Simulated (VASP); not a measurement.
Here is a VASP 6.6.1 calculation.

Contents of POSCAR:

```
ZnS
1.0
    0.0000000000      2.8050821707      2.6940858343
    2.8050821707      0.0000000000      2.6940858343
    2.8050821707      2.8050821707      0.0000000000
Zn S
1 1
Direct
    0.0000000000      0.0000000000      0.0000000000
    0.2500000000      0.2500000000      0.2500000000
```

Contents of INCAR.step1:

```
SYSTEM = ZnS
PREC = Accurate
ENCUT = 520
EDIFF = 1E-5
ISMEAR = 0
SIGMA = 0.01
LREAL = .False.
LASPH = .True.
NELM = 60
ALGO = Normal
ISIF = 2
LWAVE = .True.
NBANDS = 16
GGA = PE
```

INCAR.step2

```
SYSTEM = ZnS
PREC = Accurate
ENCUT = 520
EDIFF = 1E-6
ISMEAR = 0
SIGMA = 0.01
LREAL = .False.
LASPH = .True.
NELM = 60
ALGO = Normal
ISIF = 2
LWAVE = .False.
LCHARG = .True.
GGA = PE
LHFCALC = .True.
HFSCREEN = 0.2079
PRECFOCK = Normal
LELF = .True.
LVHAR = .True.
NBANDS = 16
ISTART = 1
```

KPOINTS

```
Automatic mesh
0
Gamma
  6 6 6
  0 0 0
```

Potentials or basis: VASP PAW PBE potentials, release 64 (Zn, S).

Command:

```sh
$ cat potpaw_PBE.64/Zn/POTCAR potpaw_PBE.64/S/POTCAR > POTCAR
$ cp INCAR.step1 INCAR
$ mpirun -np 1 vasp_std > vasp.out
$ cp INCAR.step2 INCAR
$ mpirun -np 1 vasp_std > vasp.out
```

Task: Estimate the band gap on the k mesh.

Result: 2.89 eV.

Task: Predict the pressure.

Result: -4.0 GPa.

Stress tensor (GPa, compression positive):
```
-4.56  0.00  0.00
 0.00 -4.56  0.00
 0.00  0.00 -2.90
```

Caveat: the cell differs from its parent crystal (biaxial xy strain +4.1%); the cell stands under tension; the PAW data sets were made with another functional, which shifts forces and pressure a little.

The HSE06 single point behind this (2 atoms in its input) took 1.7 h on one MPI rank of virtual AMD Turin. The host was shared, so the time is rough.
